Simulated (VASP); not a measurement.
# HPbNO4 (P1) in VASP: a series of runs

The runs below take HPbNO4 through single point, with HSE06, PBEsol, PBE.

All numbers are computed with VASP 6.6.1; they aren't measurements. Logs are shortened: lines on timing, memory, paths and dates and some standing lists are left out, and cuts for length are marked.

**1. The cell of the first run**

The typed cell holds 7 atoms: a = 4.275 Å, b = 5.609 Å, c = 5.670 Å, α = 100.02°, β = 111.92°, γ = 111.82°.

**2. Single point, HSE06**

Contents of POSCAR:

```
HPbNO4
1.0
    4.2753100000     -0.0004000000      0.0063600000
   -2.0839900000      5.2077500000     -0.0490700000
   -2.1237700000     -1.8657400000      4.9149100000
H Pb N O
1 1 1 4
Direct
    0.9907300000      0.0333000000      0.9099400000
    0.5027400000      0.8198900000      0.1428700000
    0.0083800000      0.4740800000      0.5026500000
    0.9981600000      0.9274100000      0.0287700000
    0.1946700000      0.7343500000      0.6085200000
    0.8167300000      0.3588200000      0.2455600000
    0.0138100000      0.3312100000      0.6521700000
```

Contents of INCAR.step1:

```
PREC     = Accurate       # precision mode
ENCUT    = 520            # plane-wave cutoff, eV
EDIFF    = 1E-5           # SCF threshold, eV
ISMEAR   = -1             # smearing method
SIGMA    = 0.05           # smearing width, eV
LREAL    = False          # projectors in reciprocal space
LASPH    = True           # aspherical terms in the spheres
NELM     = 80             # most SCF steps
ALGO     = Normal         # electronic algorithm
ISIF     = 2              # what is computed and relaxed
LWAVE    = True           # write WAVECAR
GGA      = PE             # functional
NBANDS   = 31             # bands
KPAR     = 2
```

Contents of INCAR.step2:

```
PREC     = Accurate       # precision mode
ENCUT    = 520            # plane-wave cutoff, eV
EDIFF    = 1E-6           # SCF threshold, eV
ISMEAR   = -1             # smearing method
SIGMA    = 0.05           # smearing width, eV
LREAL    = False          # projectors in reciprocal space
LASPH    = True           # aspherical terms in the spheres
NELM     = 80             # most SCF steps
ALGO     = Normal         # electronic algorithm
ISIF     = 2              # what is computed and relaxed
LWAVE    = False          # write WAVECAR
LCHARG   = True           # write CHGCAR
GGA      = PE             # functional
LHFCALC  = True           # exact exchange
HFSCREEN = 0.2079         # screening, 1/A
PRECFOCK = Fast         
LVHAR    = True         
ISTART   = 1            
NBANDS   = 31             # bands
KPAR     = 2
```

Contents of KPOINTS:

```
Automatic mesh
0
Gamma
  4 3 3
```

Potentials or basis: VASP PAW PBE potentials, release 64 (H, Pb_d, N, O).

Run with:

```console
$ cat potpaw_PBE.64/H/POTCAR potpaw_PBE.64/Pb_d/POTCAR potpaw_PBE.64/N/POTCAR potpaw_PBE.64/O/POTCAR > POTCAR
$ cp INCAR.step1 INCAR
$ mpirun -np 2 vasp_std > vasp.out
$ cp INCAR.step2 INCAR
$ mpirun -np 2 vasp_std > vasp.out
```

OUTCAR:

```text
PREC = Accurate
   ENCUT = 520
   EDIFF = 1E-6
   ISMEAR = -1
   LREAL = False
   LASPH = True
   NELM = 80
   ISIF = 2
   GGA = PE
   LHFCALC = True
   HFSCREEN = 0.2079
   PRECFOCK = Fast
   ISTART = 1

 ion  position               nearest neighbor table
   1  0.991  0.033  0.910-   4 0.97
   2  0.503  0.820  0.143-   4 2.34   4 2.34   6 2.66   5 2.68   7 2.89   7 3.02
   3  0.008  0.474  0.503-   7 1.26   5 1.27   6 1.27
   4  0.998  0.927  0.029-   1 0.97   2 2.34   2 2.34
   5  0.195  0.734  0.609-   3 1.27   2 2.68
   6  0.817  0.359  0.246-   3 1.27   2 2.66
   7  0.014  0.331  0.652-   3 1.26   2 2.89   2 3.02

  LATTYP: Found a triclinic cell.
 ALAT       =     8.3024666926
 B/A-ratio  =     0.5149451251
 C/A-ratio  =     0.7116445657
 COS(alpha) =     0.0126066529
 COS(beta)  =     0.3599949201
 COS(gamma) =     0.7788145159

  Lattice vectors:

 A1 = (  -6.4666300000,  -5.2069500000,   0.0363500000)
 A2 = (  -4.2753100000,   0.0004000000,  -0.0063600000)
 A3 = (  -0.0675500000,  -3.3416100000,  -4.8722000000)

Analysis of symmetry for initial positions (statically):
=====================================================================
 Subroutine PRICEL returns:
 Original cell was already a primitive cell.

 Routine SETGRP: Setting up the symmetry group for a
 triclinic supercell.

 Subroutine GETGRP returns: Found  1 space group operations
 (whereof  1 operations were pure point group operations)
 out of a pool of  2 trial point group operations.

The static configuration has the point symmetry C_1 .

Analysis of symmetry for dynamics (positions and initial velocities):
=====================================================================
 Subroutine PRICEL returns:
 Original cell was already a primitive cell.

 Routine SETGRP: Setting up the symmetry group for a
 triclinic supercell.

 Subroutine GETGRP returns: Found  1 space group operations
 (whereof  1 operations were pure point group operations)
 out of a pool of  2 trial point group operations.

The dynamic configuration has the point symmetry C_1 .

 Subroutine INISYM returns: Found  1 space group operations
 (whereof  1 operations are pure point group operations),
 and found     1 'primitive' translations

----------------------------------------------------------------------------------------

                                     Primitive cell

  volume of cell :     109.1287

  direct lattice vectors                    reciprocal lattice vectors
     4.275310000 -0.000400000  0.006360000     0.233706268  0.094813123  0.136978092
    -2.083990000  5.207750000 -0.049070000    -0.000090720  0.192674001  0.073101424
    -2.123770000 -1.865740000  4.914910000    -0.000303327  0.001800949  0.204015110

  length of vectors
     4.275314749  5.609463633  5.669896390     0.287003738  0.206075465  0.204023285

  position of ions in fractional coordinates (direct lattice)
     0.990730000  0.033300000  0.909940000
     0.502740000  0.819890000  0.142870000
     0.008380000  0.474080000  0.502650000
     0.998160000  0.927410000  0.028770000
     0.194670000  0.734350000  0.608520000
     0.816730000  0.358820000  0.245560000
     0.013810000  0.331210000  0.652170000

  ion indices of the primitive-cell ions
   primitive index   ion index
                 1           1
                 2           2
                 3           3
                 4           4
                 5           5
                 6           6
                 7           7

----------------------------------------------------------------------------------------

 KPOINTS: Automatic mesh

Automatic generation of k-mesh.
 Grid dimensions read from file:
 generate k-points for:    4    3    3

 Generating k-lattice:

  Cartesian coordinates                     Fractional coordinates (reciprocal lattice)
     0.058426567  0.023703281  0.034244523     0.250000000  0.000000000  0.000000000
    -0.000030240  0.064224667  0.024367141     0.000000000  0.333333333  0.000000000
    -0.000101109  0.000600316  0.068005037     0.000000000  0.000000000  0.333333333

  Length of vectors
     0.071750935  0.068691822  0.068007762

  Shift w.r.t. Gamma in fractional coordinates (k-lattice)
     0.000000000  0.000000000  0.000000000

 Subroutine IBZKPT returns following result:
 ===========================================

 Found     19 irreducible k-points:

 Following reciprocal coordinates:
            Coordinates               Weight
  0.000000  0.000000  0.000000      1.000000
  0.250000 -0.000000 -0.000000      2.000000
  0.500000 -0.000000 -0.000000      1.000000
  0.000000  0.333333 -0.000000      2.000000
  0.250000  0.333333  0.000000      2.000000
  0.500000  0.333333  0.000000      2.000000
[... 11 lines left out ...]
  0.500000 -0.333333  0.333333      2.000000
 -0.250000 -0.333333  0.333333      2.000000
   k-points           NKPTS =     19   k-points in BZ     NKDIM =     36   number of bands    NBANDS=     31
[... 47 lines left out ...]
   NKREDY  =     1    reduce k-point grid by
   NKREDZ  =     1    reduce k-point grid by
   AEXX    =    0.2500 exact exchange contribution
   HFSCREEN=    0.2079 screening length (either q_TF or 0.3 A-1)
   HFSCREENC=   0.2079 screening length for correlation (either q_TF or 0.3 A-1)
   ENCUTFOCK=  -1.0 apply spherical cutoff to Coloumb kernel
   IVDW    =     0    specifies the selected vdW correction
   LEPSILON=     F    determine dielectric tensor
   LRPA    =     F    only Hartree local field effects (RPA)
 non-spin polarized calculation
  energy-cutoff  :      520.00
  volume of cell :      109.13
 maximum number of plane-waves:      2952
  NGX = 18; NGY = 24; NGZ = 24

 number of electron      44.0000003 magnetization

 Free energy of the ion-electron system (eV)
  ---------------------------------------------------
  ext. energy  EPLUGINS =         0.00000000
  ---------------------------------------------------
  free energy    TOTEN  =       -51.20545840 eV

  energy without entropy =      -51.20545840  energy(sigma->0) =      -51.20545840

 E-fermi :   0.5637     XC(G=0):  -6.8414

 val. band max:       -0.4943627190   @ k =   0.5000  -0.0000  -0.0000
 cond. band min:       3.6613425296   @ k =   0.2500   0.3333   0.3333
 fundamental gap:      4.1557052486
 Fermi energy:         0.5636845936

 k-point     1 :       0.0000    0.0000    0.0000
  band No.  band energies     occupation
      1     -28.8504      2.00000
      2     -22.9750      2.00000
      3     -22.9546      2.00000
      4     -19.9471      2.00000
      5     -17.0335      2.00000
      6     -17.0297      2.00000
[... 23 lines left out ...]
     30      11.7044      0.00000
     31      12.3205      0.00000

 k-point     2 :       0.2500   -0.0000   -0.0000
  band No.  band energies     occupation
      1     -28.8457      2.00000
      2     -22.9785      2.00000
      3     -22.9549      2.00000
      4     -19.9001      2.00000
      5     -17.0544      2.00000
      6     -17.0434      2.00000
[... 23 lines left out ...]
     30      11.6441      0.00000
     31      12.5243      0.00000

 k-point     3 :       0.5000   -0.0000   -0.0000
  band No.  band energies     occupation
      1     -28.8411      2.00000
      2     -22.9792      2.00000
      3     -22.9558      2.00000
      4     -19.8569      2.00000
      5     -17.0679      2.00000
      6     -17.0609      2.00000
[... 23 lines left out ...]
     30      12.0373      0.00000
     31      12.6346      0.00000

 k-point     4 :       0.0000    0.3333   -0.0000
  band No.  band energies     occupation
      1     -28.8466      2.00000
      2     -22.9816      2.00000
      3     -22.9628      2.00000
      4     -19.9392      2.00000
      5     -17.0565      2.00000
      6     -17.0388      2.00000
[... 465 lines left out ...]
     30      11.7341      0.00000
     31      12.5054      0.00000

 k-point    18 :       0.5000   -0.3333    0.3333
  band No.  band energies     occupation
      1     -28.8410      2.00000
      2     -22.9788      2.00000
      3     -22.9564      2.00000
      4     -19.8568      2.00000
      5     -17.0676      2.00000
      6     -17.0607      2.00000
[... 23 lines left out ...]
     30      11.1948      0.00000
     31      12.7150      0.00000

 k-point    19 :      -0.2500   -0.3333    0.3333
  band No.  band energies     occupation
      1     -28.8437      2.00000
      2     -22.9762      2.00000
      3     -22.9644      2.00000
      4     -19.8986      2.00000
      5     -17.0535      2.00000
      6     -17.0474      2.00000
[... 23 lines left out ...]
     30      11.6691      0.00000
     31      12.7251      0.00000

------------------------ aborting loop because EDIFF is reached ----------------------------------------

  FORCE on cell =-STRESS in cart. coord.  units (eV):
  Direction    XX          YY          ZZ          XY          YZ          ZX
  --------------------------------------------------------------------------------------
  -------------------------------------------------------------------------------------
  Total       -1.0532208     -2.6848687     -2.4659126     -0.0291724      0.2896722     -0.0453519
  in kB      -15.4628964    -39.4179915    -36.2033800     -0.4282949      4.2528326     -0.6658359
  external PRESSURE =     -30.3614226 kB  Pullay stress =       0.0000000 kB

 VOLUME and BASIS-vectors are now :
 -----------------------------------------------------------------------------
  energy-cutoff  :      520.00
  volume of cell :      109.13
      direct lattice vectors                 reciprocal lattice vectors
     4.275310000 -0.000400000  0.006360000     0.233706268  0.094813123  0.136978092
    -2.083990000  5.207750000 -0.049070000    -0.000090720  0.192674001  0.073101424
    -2.123770000 -1.865740000  4.914910000    -0.000303327  0.001800949  0.204015110

 POSITION                                       TOTAL-FORCE (eV/Angst)
 -----------------------------------------------------------------------------------
      2.23378     -1.52469      4.47694         0.000451     -0.330708      0.254147
      0.13730      4.00302      0.66516         0.002646      0.149701     -0.106083
     -2.01966      1.53107      2.44727        -0.003026      0.047248     -0.045926
      2.27363      4.77564      0.10224        -0.003061      0.228646     -0.182090
     -1.99046      2.68889      2.95602        -0.020703     -0.934641     -0.321747
      2.22248      1.41017      1.19449         0.025334      0.014772      0.986088
     -2.01626      0.50807      3.18919        -0.001642      0.824981     -0.584389
 -----------------------------------------------------------------------------------
    total drift:                                0.000111      0.000555     -0.000420

  FREE ENERGIE OF THE ION-ELECTRON SYSTEM (eV)
  ---------------------------------------------------
  free  energy   TOTEN  =       -51.2054583998 eV

  energy  without entropy=      -51.2054583997  energy(sigma->0) =      -51.20545840
```

Wall time 38 min (2 MPI ranks of Intel Xeon Platinum 8259CL at 2.50GHz (Skylake/Cascade Lake), shared host); peak memory 0.39 GiB.

Results:

| Property | Result |
| --- | --- |
| Free energy | -51.2055 eV |
| Pressure | -3.0 GPa |
| Largest force | 1.011 eV/Å |
| Band gap on the k mesh | 4.16 eV (least direct gap 4.44 eV) |

Forces on the atoms (eV/Å):
```
H    0.000 -0.331  0.254
Pb   0.003  0.150 -0.106
N   -0.003  0.047 -0.046
O   -0.003  0.229 -0.182
O   -0.021 -0.935 -0.322
O    0.025  0.015  0.986
O   -0.002  0.825 -0.584
```

Levels at points of the mesh, in eV from the valence-band top:
```csv
k point,band 20,band 21,band 22,band 23,band 24,band 25
"(0.00, 0.00, 0.00)",-2.37,-1.53,-0.89,4.72,5.71,6.47
"(0.50, 0.00, 0.00)",-1.60,-1.14,0.00,4.53,5.47,6.72
```

Caveat: the k points lie up to 0.45 Å⁻¹ apart; the PAW data sets were made with another functional, which shifts forces and pressure a little; spin-orbit coupling is left out, which moves the levels of the heavy elements.

**3. Single point, PBEsol**

Contents of INCAR:

```
SYSTEM = HPbNO4
PREC = Accurate ; ENCUT = 520
EDIFF = 1E-6 ; ISMEAR = -1
SIGMA = 0.05 ; LREAL = .False.
LASPH = .True. ; NELM = 100
ALGO = Normal ; ISIF = 2
LWAVE = .False. ; LCHARG = .False.
GGA = PS ; NBANDS = 31
```

Contents of KPOINTS:

```
regular mesh
0
Gamma
  8 6 6
  0 0 0
```

POSCAR is that of step 2.

Potentials or basis: VASP PAW PBE potentials, release 64 (H, Pb_d, N, O).

Run with:

```console
$ cat potpaw_PBE.64/H/POTCAR potpaw_PBE.64/Pb_d/POTCAR potpaw_PBE.64/N/POTCAR potpaw_PBE.64/O/POTCAR > POTCAR
$ mpirun -np 1 vasp_std > vasp.out
```

Run time: 8.8 min. Hardware: 1 thread of AMD EPYC 7R43 (Zen 3), shared host; peak memory 0.52 GiB.

It converged, with:

```yaml
Free_energy: -42.1333 eV
Pressure: -1.8 GPa
Largest_force: 0.409 eV/Å
Band_gap_on_the_k_mesh: 2.79 eV (least direct gap 3.15 eV)
```

Forces in eV/Å, atoms in the order of the input:
```
H    0.000  0.229 -0.176
Pb   0.003  0.193 -0.150
N   -0.003 -0.047  0.025
O   -0.001 -0.329  0.242
O    0.000  0.016  0.083
O    0.000 -0.073 -0.039
O    0.001  0.010  0.015
```

Stress tensor (GPa, compression positive):
```
-2.24  0.00  0.00
 0.00 -1.52 -0.33
 0.00 -0.33 -1.73
```

Levels at points of the mesh, in eV from the valence-band top:
```
           k point  band 20  band 21  band 22  band 23  band 24  band 25
(0.00, 0.00, 0.00)    -2.06    -0.97    -0.40     3.33     4.39     5.13
(0.50, 0.00, 0.00)    -1.13    -0.73     0.00     3.18     4.15     5.36
(0.00, 0.50, 0.00)    -1.50    -0.97    -0.83     3.18     4.00     4.76
(0.50, 0.50, 0.00)    -0.78    -0.46    -0.33     2.89     5.19     5.25
(0.00, 0.00, 0.50)    -1.52    -0.94    -0.85     3.19     3.89     4.89
(0.50, 0.00, 0.50)    -0.77    -0.45    -0.35     2.88     5.21     5.24
(0.00, 0.50, 0.50)    -1.65    -0.89    -0.65     3.10     3.48     5.30
(0.50, 0.50, 0.50)    -1.12    -0.72    -0.03     3.18     4.15     5.38
```

Caveat: the PAW data sets were made with another functional, which shifts forces and pressure a little; spin-orbit coupling is left out, which moves the levels of the heavy elements. A k mesh can miss the band edges.

**4. Single point, PBE**

Contents of INCAR:

```
ALGO     = Normal         # electronic algorithm
EDIFF    = 1E-7           # SCF threshold, eV
ENCUT    = 520            # plane-wave cutoff, eV
GGA      = PE             # functional
ISIF     = 2              # what is computed and relaxed
ISMEAR   = -1             # smearing method
LASPH    = True           # aspherical terms in the spheres
LCHARG   = False          # write CHGCAR
LREAL    = False          # projectors in reciprocal space
LWAVE    = False          # write WAVECAR
NBANDS   = 31             # bands
NELM     = 100            # most SCF steps
PREC     = Accurate       # precision mode
SIGMA    = 0.05           # smearing width, eV
```

Contents of KPOINTS:

```
k-points
0
Gamma
  9 6 6
```

POSCAR is that of step 3.

Run with:

```console
$ cat potpaw_PBE.64/H/POTCAR potpaw_PBE.64/Pb_d/POTCAR potpaw_PBE.64/N/POTCAR potpaw_PBE.64/O/POTCAR > POTCAR
$ mpirun -np 1 vasp_std > vasp.out
```

It took 7.8 min on 1 thread of Intel Xeon Platinum 8259CL at 2.50GHz (Skylake/Cascade Lake), shared host; peak memory 0.6 GiB.

The run converged. Its results:

```yaml
Free_energy: -40.3494 eV
Pressure: 0.6 GPa
Largest_force: 0.387 eV/Å
Band_gap_on_the_k_mesh: 2.82 eV (least direct gap 3.10 eV)
```

Forces in eV/Å, atoms in the order of the input:
```
H    0.000  0.098 -0.073
Pb   0.000 -0.018  0.014
N   -0.002 -0.003 -0.009
O    0.000 -0.079  0.058
O    0.009  0.350  0.156
O   -0.010 -0.037 -0.375
O    0.002 -0.312  0.230
```

Stress tensor (GPa, compression positive):
```
-0.16  0.02  0.03
 0.02  0.99 -0.11
 0.03 -0.11  0.97
```

Levels at points of the mesh, in eV from the valence-band top:
```
           k point  band 19  band 20  band 21  band 22  band 23  band 24  band 25  band 26
(0.00, 0.00, 0.00)    -2.04    -2.02    -0.95    -0.38     3.34     4.51     5.24     5.97
(0.00, 0.50, 0.00)    -1.57    -1.48    -0.96    -0.79     3.19     4.10     4.87     7.47
(0.00, 0.00, 0.50)    -1.57    -1.49    -0.93    -0.81     3.20     3.99     4.99     7.31
(0.00, 0.50, 0.50)    -1.81    -1.62    -0.88    -0.62     3.12     3.60     5.40     7.13
```

Caveat: spin-orbit coupling is left out, which moves the levels of the heavy elements.

**5. Overview**

```csv
level,k mesh,grid for exact exchange (PRECFOCK),share of exact exchange,screening parameter,gap on the mesh (eV),pressure (GPa),largest force (eV/Å)
HSE06,4 × 3 × 3,Fast,0.25,0.2079 1/Å,4.16,-3.0,1.01
PBEsol,8 × 6 × 6,-,-,-,2.79,-1.8,0.41
PBE,9 × 6 × 6,-,-,-,2.82,0.6,0.39
```

Alike in all rows: task single point; potentials or basis VASP PAW PBE potentials, release 64 (H, Pb_d, N, O); no spin polarisation; cell as given; cutoff (eV) 520; smearing fermi-dirac 0.05 eV.

Caveats: some runs use coarse meshes; spin-orbit coupling is left out, which moves the levels of the heavy elements; the PAW data sets were made with another functional, which shifts forces and pressure a little (at least some runs).

Total energies depend on the potentials used, so only differences within one code and one set of settings carry meaning.
